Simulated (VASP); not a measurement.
# Si (Fd-3m) in VASP: notebook

Runs on Si. Level: LDA. Tasks: single point.

Everything below comes from runs of VASP 6.6.1. Logs are shortened: lines on timing, memory, paths and dates and some standing lists are left out, and cuts for length are marked.

## (1) The cell of the first run

It takes space group Fd-3m (No. 227, cubic). Conventional cell: a = 5.501 Å, b = 5.501 Å, c = 5.501 Å, α = 90.00°, β = 90.00°, γ = 90.00°. Si (site symmetry -43m) has 4 Si at 2.38 Å within 3.1 Å.

## (2) Single point, LDA (20.81 Å³/atom)

The input, INCAR:

```
SYSTEM = Si
ALGO = Normal
EDIFF = 1E-6
ENCUT = 500
GGA = CA
GGA_COMPAT = .False.
ISIF = 2
ISMEAR = 0
LASPH = .True.
LCHARG = .False.
LREAL = .False.
LWAVE = .False.
NBANDS = 11
NELM = 120
PREC = Accurate
SIGMA = 0.01
```

The input, KPOINTS:

```
k-points
0
Gamma
  12 12 12
  0 0 0
```

The input, POSCAR:

```
Si
1.0
    0.0000000000      2.7507277814      2.7507277814
    2.7507277814      0.0000000000      2.7507277814
    2.7507277814      2.7507277814      0.0000000000
Si
2
Direct
    0.0000000000      0.0000000000      0.0000000000
    0.2500000000      0.2500000000      0.2500000000
```

Potentials or basis: VASP PAW LDA potentials, release 64 (Si).

Run with:

```console
cat potpaw_LDA.64/Si/POTCAR > POTCAR
mpirun -np 1 vasp_std > vasp.out
```

OUTCAR:

```text
SYSTEM = Si
   EDIFF = 1E-6
   ENCUT = 500
   GGA = CA
   ISIF = 2
   ISMEAR = 0
   LASPH = .True.
   LREAL = .False.
   NELM = 120
   PREC = Accurate

 ion  position               nearest neighbor table
   1  0.000  0.000  0.000-   2 2.38   2 2.38   2 2.38   2 2.38
   2  0.250  0.250  0.250-   1 2.38   1 2.38   1 2.38   1 2.38

  LATTYP: Found a face centered cubic cell.
 ALAT       =     5.5014555628

  Lattice vectors:

 A1 = (   0.0000000000,   2.7507277814,   2.7507277814)
 A2 = (   2.7507277814,   0.0000000000,   2.7507277814)
 A3 = (   2.7507277814,   2.7507277814,   0.0000000000)

Analysis of symmetry for initial positions (statically):
=====================================================================
 Subroutine PRICEL returns:
 Original cell was already a primitive cell.

 Routine SETGRP: Setting up the symmetry group for a
 face centered cubic supercell.

 Subroutine GETGRP returns: Found 48 space group operations
 (whereof 24 operations were pure point group operations)
 out of a pool of 48 trial point group operations.

The static configuration has the point symmetry T_d .
 The point group associated with its full space group is O_h .

Analysis of symmetry for dynamics (positions and initial velocities):
=====================================================================
 Subroutine PRICEL returns:
 Original cell was already a primitive cell.

 Routine SETGRP: Setting up the symmetry group for a
 face centered cubic supercell.

 Subroutine GETGRP returns: Found 48 space group operations
 (whereof 24 operations were pure point group operations)
 out of a pool of 48 trial point group operations.

The dynamic configuration has the point symmetry T_d .
 The point group associated with its full space group is O_h .

 Subroutine INISYM returns: Found 48 space group operations
 (whereof 24 operations are pure point group operations),
 and found     1 'primitive' translations

----------------------------------------------------------------------------------------

                                     Primitive cell

  volume of cell :      41.6268

  direct lattice vectors                    reciprocal lattice vectors
     0.000000000  2.750727781  2.750727781    -0.181770077  0.181770077  0.181770077
     2.750727781  0.000000000  2.750727781     0.181770077 -0.181770077  0.181770077
     2.750727781  2.750727781  0.000000000     0.181770077  0.181770077 -0.181770077

  length of vectors
     3.890116535  3.890116535  3.890116535     0.314835008  0.314835008  0.314835008

  position of ions in fractional coordinates (direct lattice)
     0.000000000  0.000000000  0.000000000
     0.250000000  0.250000000  0.250000000

  ion indices of the primitive-cell ions
   primitive index   ion index
                 1           1
                 2           2

----------------------------------------------------------------------------------------

 KPOINTS: k-points

Automatic generation of k-mesh.
 Grid dimensions read from file:
 generate k-points for:   12   12   12

 Generating k-lattice:

  Cartesian coordinates                     Fractional coordinates (reciprocal lattice)
    -0.015147506  0.015147506  0.015147506     0.083333333  0.000000000  0.000000000
     0.015147506 -0.015147506  0.015147506     0.000000000  0.083333333  0.000000000
     0.015147506  0.015147506 -0.015147506     0.000000000  0.000000000  0.083333333

  Length of vectors
     0.026236251  0.026236251  0.026236251

  Shift w.r.t. Gamma in fractional coordinates (k-lattice)
     0.000000000  0.000000000  0.000000000

 Subroutine IBZKPT returns following result:
 ===========================================

 Found     72 irreducible k-points:

 Following reciprocal coordinates:
            Coordinates               Weight
  0.000000  0.000000  0.000000      1.000000
  0.083333  0.000000  0.000000      8.000000
  0.166667  0.000000  0.000000      8.000000
  0.250000  0.000000  0.000000      8.000000
  0.333333  0.000000  0.000000      8.000000
  0.416667  0.000000  0.000000      8.000000
[... 16 lines left out ...]
  0.500000  0.166667  0.000000     24.000000
 -0.416667  0.166667  0.000000     24.000000
 [... further k-points ...]
   k-points           NKPTS =     72   k-points in BZ     NKDIM =     72   number of bands    NBANDS=     11
   number of dos      NEDOS =    301   number of ions     NIONS =      2
   total plane-waves  NPLWV =  21952
   dimension x,y,z NGX =    28 NGY =   28 NGZ =   28
   dimension x,y,z NGXF=    56 NGYF=   56 NGZF=   56
   ions per type =               2
   NGX,Y,Z   is equivalent  to a cutoff of  11.97, 11.97, 11.97 a.u.
   NGXF,Y,Z  is equivalent  to a cutoff of  23.93, 23.93, 23.93 a.u.
 SYSTEM =  Si
   PREC   = accura    normal or accurate (medium, high low for compatibility)
   ISTART =      0    job   : 0-new  1-cont  2-samecut
   ICHARG =      2    charge: 1-file 2-atom 10-const
   ISPIN  =      1    spin polarized calculation?
   LNONCOLLINEAR =      F non collinear calculations
   LSORBIT =      F    spin-orbit coupling
   LASPH  =      T    aspherical Exc in radial PAW
   ENCUT  =  500.0 eV  36.75 Ry    6.06 a.u.   7.09  7.09  7.09*2*pi/ulx,y,z
   NELM   =    120;   NELMIN=  2; NELMDL= -5     # of ELM steps
   EDIFF  = 0.1E-05   stopping-criterion for ELM
   LREAL  =      F    real-space projection
[... 7 lines left out ...]
   TEBEG  =    0.0;   TEEND  =   0.0 temperature during run
   PSTRESS=    0.0 pullay stress
   NELECT =       8.0000    total number of electrons
   NUPDOWN=      -1.0000    fix difference up-down
   EMIN   =  10.00;   EMAX   =-10.00  energy-range for DOS
   EFERMI =   0.00;   METHOD = LEGACY
   ISMEAR =     0;   SIGMA  =   0.01  broadening in eV -4-tet -1-fermi 0-gaus
   EFERMI_NEDOS =   21; number of points for ismear=-14 and -15
   IALGO  =     38    algorithm
   IMIX   =      4    mixing-type and parameters
     AMIX     =   0.40;   BMIX     =  1.00
     AMIX_MAG =   1.60;   BMIX_MAG =  1.00
  volume/ion in A,a.u.               =      20.81       140.46
  Fermi-wavevector in a.u.,A,eV,Ry     =   0.944743  1.785306 12.143746  0.892540
  Thomas-Fermi vector in A             =   2.072578
   LORBIT       =      0    0 simple, 1 ext, 2 COOP (PROOUT), +10 PAW based schemes
   GGA     = CA    functional components
   LHFCALC =     F    Hartree Fock is set to
   AEXX    =    0.0000 exact exchange contribution
   IVDW    =     0    specifies the selected vdW correction
   LEPSILON=     F    determine dielectric tensor
   LRPA    =     F    only Hartree local field effects (RPA)
 non-spin polarized calculation
 Gauss-broadening in eV      SIGMA  =   0.01
  energy-cutoff  :      500.00
  volume of cell :       41.63
 maximum number of plane-waves:      1067
   NGX = 15   NGY = 15   NGZ = 15

 number of electron       7.9999999 magnetization

 Free energy of the ion-electron system (eV)
  ---------------------------------------------------
  ext. energy  EPLUGINS =         0.00000000
  ---------------------------------------------------
  free energy    TOTEN  =       -11.88627184 eV

  energy without entropy =      -11.88627184  energy(sigma->0) =      -11.88627184

 E-fermi :   5.4740     XC(G=0):  -9.4606

 val. band max:        5.3805203062   @ k =   0.0000   0.0000   0.0000
 cond. band min:       5.9128370742   @ k =   0.4167   0.4167   0.0000
 fundamental gap:      0.5323167680
 Fermi energy:         5.4739506445

 k-point     1 :       0.0000    0.0000    0.0000
  band No.  band energies     occupation
      1      -6.3163      2.00000
      2       5.3805      2.00000
      3       5.3805      2.00000
      4       5.3805      2.00000
      5       7.8868      0.00000
      6       7.8868      0.00000
      7       7.8868      0.00000
      8       8.1515      0.00000
      9      12.8954      0.00000
     10      13.0861      0.00000
     11      13.0861      0.00000

 k-point     2 :       0.0833    0.0000    0.0000
  band No.  band energies     occupation
      1      -6.2282      2.00000
      2       4.5082      2.00000
      3       5.2422      2.00000
      4       5.2422      2.00000
      5       7.8208      0.00000
      6       8.0899      0.00000
      7       8.0899      0.00000
      8       8.9311      0.00000
      9      12.8113      0.00000
     10      12.8113      0.00000
     11      13.2796      0.00000

 k-point     3 :       0.1667    0.0000    0.0000
  band No.  band energies     occupation
      1      -5.9670      2.00000
      2       3.0099      2.00000
      3       4.9460      2.00000
      4       4.9460      2.00000
      5       7.5081      0.00000
      6       8.5117      0.00000
      7       8.5117      0.00000
      8      10.3782      0.00000
      9      12.4388      0.00000
     10      12.4388      0.00000
     11      14.0471      0.00000

 k-point     4 :       0.2500    0.0000    0.0000
  band No.  band energies     occupation
      1      -5.5433      2.00000
      2       1.5045      2.00000
      3       4.6462      2.00000
      4       4.6462      2.00000
      5       7.1702      0.00000
      6       8.8093      0.00000
      7       8.8093      0.00000
      8      11.8327      0.00000
      9      12.5246      0.00000
     10      12.5246      0.00000
     11      14.0214      0.00000
[... 239 lines left out ...]
 k-point    22 :       0.4167    0.1667    0.0000
  band No.  band energies     occupation
      1      -4.4750      2.00000
      2      -0.2021      2.00000
      3       2.9968      2.00000
      4       3.6150      2.00000
      5       7.3003      0.00000
      6       9.4310      0.00000
      7      10.1714      0.00000
      8      10.2889      0.00000
      9      14.9726      0.00000
     10      15.4147      0.00000
     11      15.6971      0.00000

 k-point    23 :       0.5000    0.1667    0.0000
  band No.  band energies     occupation
      1      -3.9168      2.00000
      2      -1.0983      2.00000
      3       2.6625      2.00000
      4       3.6658      2.00000
      5       7.3209      0.00000
      6       9.3083      0.00000
      7       9.9172      0.00000
      8      11.5997      0.00000
      9      14.4938      0.00000
     10      15.6746      0.00000
     11      16.7510      0.00000

 k-point    24 :      -0.4167    0.1667    0.0000
  band No.  band energies     occupation
      1      -3.8084      2.00000
      2      -1.2503      2.00000
      3       2.4580      2.00000
      4       3.8424      2.00000
      5       7.4485      0.00000
      6       9.2716      0.00000
      7       9.6985      0.00000
      8      13.0912      0.00000
      9      13.6194      0.00000
     10      14.0206      0.00000
     11      16.2005      0.00000

 [... further k-points ...]

------------------------ aborting loop because EDIFF is reached ----------------------------------------

  FORCE on cell =-STRESS in cart. coord.  units (eV):
  Direction    XX          YY          ZZ          XY          YZ          ZX
  --------------------------------------------------------------------------------------
  -------------------------------------------------------------------------------------
  Total       -1.2134592     -1.2134592     -1.2134592     -0.0000000      0.0000000     -0.0000000
  in kB      -46.7049525    -46.7049525    -46.7049525     -0.0000000      0.0000000     -0.0000000
  external PRESSURE =     -46.7049525 kB  Pullay stress =       0.0000000 kB

 VOLUME and BASIS-vectors are now :
 -----------------------------------------------------------------------------
  energy-cutoff  :      500.00
  volume of cell :       41.63
      direct lattice vectors                 reciprocal lattice vectors
     0.000000000  2.750727781  2.750727781    -0.181770077  0.181770077  0.181770077
     2.750727781  0.000000000  2.750727781     0.181770077 -0.181770077  0.181770077
     2.750727781  2.750727781  0.000000000     0.181770077  0.181770077 -0.181770077

 POSITION                                       TOTAL-FORCE (eV/Angst)
 -----------------------------------------------------------------------------------
      0.00000      0.00000      0.00000        -0.000000     -0.000000     -0.000000
      1.37536      1.37536      1.37536         0.000000      0.000000      0.000000
 -----------------------------------------------------------------------------------
    total drift:                                0.000000      0.000000     -0.000000

  FREE ENERGIE OF THE ION-ELECTRON SYSTEM (eV)
  ---------------------------------------------------
  free  energy   TOTEN  =       -11.8862718422 eV

  energy  without entropy=      -11.8862718422  energy(sigma->0) =      -11.88627184
```

It took 23 s on 1 thread of Intel Xeon (Emerald Rapids), shared host; peak memory 0.14 GiB.

What came out:

- Free energy: -11.8863 eV
- Pressure: -4.7 GPa
- Band gap on the k mesh: 0.53 eV (least direct gap 2.45 eV)

Levels at points of the mesh, in eV from the valence-band top:
| k point | band 2 | band 3 | band 4 | band 5 | band 6 | band 7 |
| --- | --- | --- | --- | --- | --- | --- |
| (0.00, 0.00, 0.00) | 0.00 | 0.00 | 0.00 | 2.51 | 2.51 | 2.51 |
| (0.50, 0.00, 0.00) | -6.81 | -1.16 | -1.16 | 1.29 | 3.30 | 3.30 |
| (0.50, 0.50, 0.00) | -7.69 | -2.75 | -2.75 | 0.67 | 0.67 | 9.65 |

Caveat: the cell stands under tension.

## (3) Single point, LDA (17.61 Å³/atom)

This run uses another cell than the first one, of 17.61 Å³/atom.

The input, INCAR:

```
  PREC = Accurate
  ENCUT = 500
  EDIFF = 1E-6
  ISMEAR = 0
  SIGMA = 0.01
  LREAL = False
  LASPH = True
  NELM = 120
  ALGO = Normal
  ISIF = 2
  LWAVE = False
  LCHARG = True
  GGA = CA
  LELF = True
  LVHAR = True
  NBANDS = 11
  GGA_COMPAT = False
```

The input, KPOINTS:

```
Automatic mesh
0
Gamma
  12 12 12
```

The input, POSCAR:

```
Si
1.0
    0.0000000000      2.6017409824      2.6017409824
    2.6017409824      0.0000000000      2.6017409824
    2.6017409824      2.6017409824      0.0000000000
Si
2
Direct
    0.0000000000      0.0000000000      0.0000000000
    0.2500000000      0.2500000000      0.2500000000
```

Potentials or basis: VASP PAW LDA potentials, release 64 (Si).

Run with:

```console
cat potpaw_LDA.64/Si/POTCAR > POTCAR
mpirun -np 1 vasp_std > vasp.out
```

OUTCAR:

```text
PREC = Accurate
   ENCUT = 500
   EDIFF = 1E-6
   ISMEAR = 0
   LREAL = False
   LASPH = True
   NELM = 120
   ISIF = 2
   GGA = CA

 ion  position               nearest neighbor table
   1  0.000  0.000  0.000-   2 2.25   2 2.25   2 2.25   2 2.25
   2  0.250  0.250  0.250-   1 2.25   1 2.25   1 2.25   1 2.25

  LATTYP: Found a face centered cubic cell.
 ALAT       =     5.2034819648

  Lattice vectors:

 A1 = (   0.0000000000,   2.6017409824,   2.6017409824)
[... 523 lines left out ...]

------------------------ aborting loop because EDIFF is reached ----------------------------------------

  FORCE on cell =-STRESS in cart. coord.  units (eV):
  Direction    XX          YY          ZZ          XY          YZ          ZX
  --------------------------------------------------------------------------------------
  -------------------------------------------------------------------------------------
  Total        3.0342783      3.0342783      3.0342783     -0.0000000      0.0000000     -0.0000000
  in kB      138.0205732    138.0205732    138.0205732     -0.0000000      0.0000000     -0.0000000
  external PRESSURE =     138.0205732 kB  Pullay stress =       0.0000000 kB

 VOLUME and BASIS-vectors are now :
 -----------------------------------------------------------------------------
  energy-cutoff  :      500.00
  volume of cell :       35.22
      direct lattice vectors                 reciprocal lattice vectors
     0.000000000  2.601740982  2.601740982    -0.192179008  0.192179008  0.192179008
     2.601740982  0.000000000  2.601740982     0.192179008 -0.192179008  0.192179008
     2.601740982  2.601740982  0.000000000     0.192179008  0.192179008 -0.192179008

 POSITION                                       TOTAL-FORCE (eV/Angst)
 -----------------------------------------------------------------------------------
      0.00000      0.00000      0.00000         0.000000      0.000000      0.000000
      1.30087      1.30087      1.30087        -0.000000     -0.000000     -0.000000
 -----------------------------------------------------------------------------------
    total drift:                                0.000000      0.000000     -0.000000

  FREE ENERGIE OF THE ION-ELECTRON SYSTEM (eV)
  ---------------------------------------------------
  free  energy   TOTEN  =       -11.7548669553 eV

  energy  without entropy=      -11.7548669553  energy(sigma->0) =      -11.75486696
```

OSZICAR:

```text
N       E                     dE             d eps       ncg     rms          rms(c)
DAV:   1     0.532730182650E+01    0.53273E+01   -0.32147E+03  1584   0.547E+02
DAV:   2    -0.115950330570E+02   -0.16922E+02   -0.16092E+02  2126   0.858E+01
DAV:   3    -0.121086414588E+02   -0.51361E+00   -0.51160E+00  2003   0.125E+01
DAV:   4    -0.121123714502E+02   -0.37300E-02   -0.37295E-02  1908   0.138E+00
DAV:   5    -0.121124044674E+02   -0.33017E-04   -0.33017E-04  2029   0.115E-01    0.591E+00
DAV:   6    -0.118601162588E+02    0.25229E+00   -0.16558E-01  1776   0.162E+00    0.357E+00
DAV:   7    -0.117548509186E+02    0.10527E+00   -0.26755E-01  1801   0.212E+00    0.403E-01
DAV:   8    -0.117549042226E+02   -0.53304E-04   -0.10469E-02  1776   0.570E-01    0.979E-02
DAV:   9    -0.117548639749E+02    0.40248E-04   -0.29339E-04  1933   0.893E-02    0.704E-02
DAV:  10    -0.117548670648E+02   -0.30899E-05   -0.20128E-05  1856   0.261E-02    0.399E-02
DAV:  11    -0.117548669553E+02    0.10946E-06   -0.10664E-06  1205   0.576E-03
   1 F= -.11754867E+02 E0= -.11754867E+02  d E =-.369192E-23
```

stdout:

```text
POSCAR found type information on POSCAR Si
 POSCAR found :  1 types and       2 ions
 scaLAPACK will be used
 LDA part: xc-table for (Slater(with rela. corr.)+CA(PZ))
 , standard interpolation
 POSCAR, INCAR and KPOINTS ok, starting setup
 FFT: planning ... GRIDC
 FFT: planning ... GRID_SOFT
 FFT: planning ... GRID
 WAVECAR not read
 entering main loop
```

Wall time 17 s (1 thread of Intel Xeon 8481C, shared host); peak memory 0.14 GiB.

What came out:

```
Free energy            : -11.7549 eV
Pressure               : 13.8 GPa
Band gap on the k mesh : 0.23 eV (least direct gap 2.57 eV)
```

Caveat: the cell stands under pressure.
